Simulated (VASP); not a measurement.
# Mg in VASP: a series of runs

The runs below take Mg through single point, with LDA.

All numbers are computed with VASP 6.6.1; they aren't measurements. Logs are shortened: lines on timing, memory, paths and dates and some standing lists are left out, and cuts for length are marked.

### 1 The cell of the first run

It takes space group I4/mmm (No. 139, tetragonal). Conventional cell: a = 3.723 Å, b = 3.723 Å, c = 3.634 Å, α = 90.00°, β = 90.00°, γ = 90.00°. Mg (site symmetry 4/mmm) has 14 Mg at 3.20 to 3.72 Å within 4.2 Å.

### 2 Single point, LDA (strain +0.050 along x and y, +0.025 along z)

Input file INCAR:

```
PREC = Accurate
ENCUT = 520
EDIFF = 1E-6
ISMEAR = 0
SIGMA = 0.15
LREAL = F
LASPH = T
NELM = 60
ALGO = Fast
ISIF = 2
LWAVE = F
LCHARG = F
NBANDS = 7
```

Input file KPOINTS:

```
Automatic mesh
0
Gamma
  18 18 18
```

Input file POSCAR:

```
Mg
1.0
   -1.8614027215      1.8614027215      1.8170836091
    1.8614027215     -1.8614027215      1.8170836091
    1.8614027215      1.8614027215     -1.8170836091
Mg
1
Direct
    0.0000000000      0.0000000000      0.0000000000
```

Potentials or basis: VASP PAW LDA potentials, release 64 (Mg).

Launch:

```bash
cat potpaw_LDA.64/Mg/POTCAR > POTCAR
mpirun -np 1 vasp_std > vasp.out
```

OUTCAR:

```text
PREC = Accurate
   ENCUT = 520
   EDIFF = 1E-6
   ISMEAR = 0
   LREAL = F
   LASPH = T
   NELM = 60
   ISIF = 2

 ion  position               nearest neighbor table
   1  0.000  0.000  0.000-

  LATTYP: Found a body centered tetragonal cell.
 ALAT       =     3.7228054430
 C/A-ratio  =     0.9761904762

  Lattice vectors:

 A1 = (  -1.8614027215,   1.8614027215,   1.8170836091)
 A2 = (   1.8614027215,  -1.8614027215,   1.8170836091)
 A3 = (   1.8614027215,   1.8614027215,  -1.8170836091)

Analysis of symmetry for initial positions (statically):
=====================================================================
 Subroutine PRICEL returns:
 Original cell was already a primitive cell.

 Routine SETGRP: Setting up the symmetry group for a
 body centered tetragonal supercell.

 Subroutine GETGRP returns: Found 16 space group operations
 (whereof 16 operations were pure point group operations)
 out of a pool of 16 trial point group operations.

The static configuration has the point symmetry D_4h.

Analysis of symmetry for dynamics (positions and initial velocities):
=====================================================================
 Subroutine PRICEL returns:
 Original cell was already a primitive cell.

 Routine SETGRP: Setting up the symmetry group for a
 body centered tetragonal supercell.

 Subroutine GETGRP returns: Found 16 space group operations
 (whereof 16 operations were pure point group operations)
 out of a pool of 16 trial point group operations.

The dynamic configuration has the point symmetry D_4h.

 Subroutine INISYM returns: Found 16 space group operations
 (whereof 16 operations are pure point group operations),
 and found     1 'primitive' translations

----------------------------------------------------------------------------------------

                                     Primitive cell

  volume of cell :      25.1835

  direct lattice vectors                    reciprocal lattice vectors
    -1.861402721  1.861402721  1.817083609     0.000000000  0.268614628  0.275166205
     1.861402721 -1.861402721  1.817083609     0.268614628  0.000000000  0.275166205
     1.861402721  1.861402721 -1.817083609     0.268614628  0.268614628  0.000000000

  length of vectors
     3.198661130  3.198661130  3.198661130     0.384539021  0.384539021  0.379878450

  position of ions in fractional coordinates (direct lattice)
     0.000000000  0.000000000  0.000000000

  ion indices of the primitive-cell ions
[... 75 lines left out ...]
   LREAL  =      F    real-space projection
   EDIFFG = 0.1E-04   stopping-criterion for IOM
   NSW    =      0    number of steps for IOM
   IBRION =     -1    ionic relax: 0-MD 1-quasi-New 2-CG
   NFREE  =      0    steps in history (QN), initial steepest desc. (CG)
   ISIF   =      2    stress and relaxation
   ISYM   =      2    0-nonsym 1-usesym 2-fastsym
   POTIM  = 0.5000    time-step for ionic-motion
   TEBEG  =    0.0;   TEEND  =   0.0 temperature during run
   PSTRESS=    0.0 pullay stress
   NELECT =       2.0000    total number of electrons
   NUPDOWN=      -1.0000    fix difference up-down
   EMIN   =  10.00;   EMAX   =-10.00  energy-range for DOS
   EFERMI =   0.00;   METHOD = LEGACY
   ISMEAR =     0;   SIGMA  =   0.15  broadening in eV -4-tet -1-fermi 0-gaus
   EFERMI_NEDOS =   21; number of points for ismear=-14 and -15
   IALGO  =     68    algorithm
   IMIX   =      4    mixing-type and parameters
     AMIX     =   0.40;   BMIX     =  1.00
     AMIX_MAG =   1.60;   BMIX_MAG =  1.00
  volume/ion in A,a.u.               =      25.18       169.95
  Fermi-wavevector in a.u.,A,eV,Ry     =   0.703687  1.329776  6.737273  0.495176
  Thomas-Fermi vector in A             =   1.788726
   LORBIT       =      0    0 simple, 1 ext, 2 COOP (PROOUT), +10 PAW based schemes
   GGA     = CA    functional components
   LHFCALC =     F    Hartree Fock is set to
   AEXX    =    0.0000 exact exchange contribution
   IVDW    =     0    specifies the selected vdW correction
   LEPSILON=     F    determine dielectric tensor
   LRPA    =     F    only Hartree local field effects (RPA)
 non-spin polarized calculation
 RMM-DIIS sequential band-by-band and
 Gauss-broadening in eV      SIGMA  =   0.15
  energy-cutoff  :      520.00
  volume of cell :       25.18
 maximum number of plane-waves:       694
   NGX = 11   NGY = 11   NGZ = 11

 number of electron       2.0000000 magnetization

 Free energy of the ion-electron system (eV)
  ---------------------------------------------------
  ext. energy  EPLUGINS =         0.00000000
  ---------------------------------------------------
  free energy    TOTEN  =        -1.72059063 eV

  energy without entropy =       -1.71581848  energy(sigma->0) =       -1.71820455

 E-fermi :   2.0336     XC(G=0):  -8.3895

 val. band max:        2.0269913965   @ k =   0.2778   0.2778   0.1111
 cond. band min:       2.0366960113   @ k =   0.4444   0.1667   0.0000
 fundamental gap:      0.0097046148
 Fermi energy:         2.0335989466

 k-point     1 :       0.0000    0.0000    0.0000
  band No.  band energies     occupation
      1      -4.5197      2.00000
      2      14.0670      0.00000
      3      14.5125      0.00000
      4      14.5125      0.00000
      5      15.5639      0.00000
      6      15.5639      0.00000
      7      15.8100      0.00000
[... 221 lines left out ...]
 k-point    24 :      -0.2222    0.0556    0.0000
  band No.  band energies     occupation
      1      -3.6359      2.00000
      2       9.2059      0.00000
      3      10.9247      0.00000
      4      12.2719      0.00000
      5      13.5969      0.00000
      6      14.9675      0.00000
      7      16.5526      0.00000

 [... further k-points ...]

------------------------ aborting loop because EDIFF is reached ----------------------------------------

  FORCE on cell =-STRESS in cart. coord.  units (eV):
  Direction    XX          YY          ZZ          XY          YZ          ZX
  --------------------------------------------------------------------------------------
  -------------------------------------------------------------------------------------
  Total       -0.7254650     -0.7254650     -0.7347829      0.0000000      0.0000000      0.0000000
  in kB      -46.1542217    -46.1542217    -46.7470290      0.0000000      0.0000000      0.0000000
  external PRESSURE =     -46.3518241 kB  Pullay stress =       0.0000000 kB

 VOLUME and BASIS-vectors are now :
 -----------------------------------------------------------------------------
  energy-cutoff  :      520.00
  volume of cell :       25.18
      direct lattice vectors                 reciprocal lattice vectors
    -1.861402721  1.861402721  1.817083609     0.000000000  0.268614628  0.275166205
     1.861402721 -1.861402721  1.817083609     0.268614628  0.000000000  0.275166205
     1.861402721  1.861402721 -1.817083609     0.268614628  0.268614628  0.000000000

 POSITION                                       TOTAL-FORCE (eV/Angst)
 -----------------------------------------------------------------------------------
      0.00000      0.00000      0.00000         0.000000      0.000000      0.000000
 -----------------------------------------------------------------------------------
    total drift:                                0.000000      0.000000      0.000000

  FREE ENERGIE OF THE ION-ELECTRON SYSTEM (eV)
  ---------------------------------------------------
  free  energy   TOTEN  =        -1.7205906324 eV

  energy  without entropy=       -1.7158184753  energy(sigma->0) =       -1.71820455
```

Run time: 26 s. Hardware: 1 thread of Intel Xeon 8481C, shared host; peak memory 0.2 GiB.

Results:

```yaml
Free_energy: -1.7206 eV
Pressure: -4.6 GPa
Band_gap_on_the_k_mesh: zero (bands 1 and 2 overlap by 4.46 eV)
```

Levels at points of the mesh, in eV from the Fermi level:
```csv
k point,band 1,band 2,band 3,band 4
"(0.00, 0.00, 0.00)",-6.55,12.03,12.48,12.48
"(0.50, 0.00, 0.00)",-1.29,-0.92,8.17,8.38
"(0.50, 0.50, 0.00)",-1.39,-1.09,8.56,8.74
"(0.50, 0.50, 0.50)",3.37,3.37,3.89,3.93
```

Caveat: the cell differs from its parent crystal (strain +0.050 along x and y, +0.025 along z); the cell stands under tension.

(Continued in part 2 of 2.)

The gap in the log of VASP goes by the Fermi energy; the results here count the filled bands.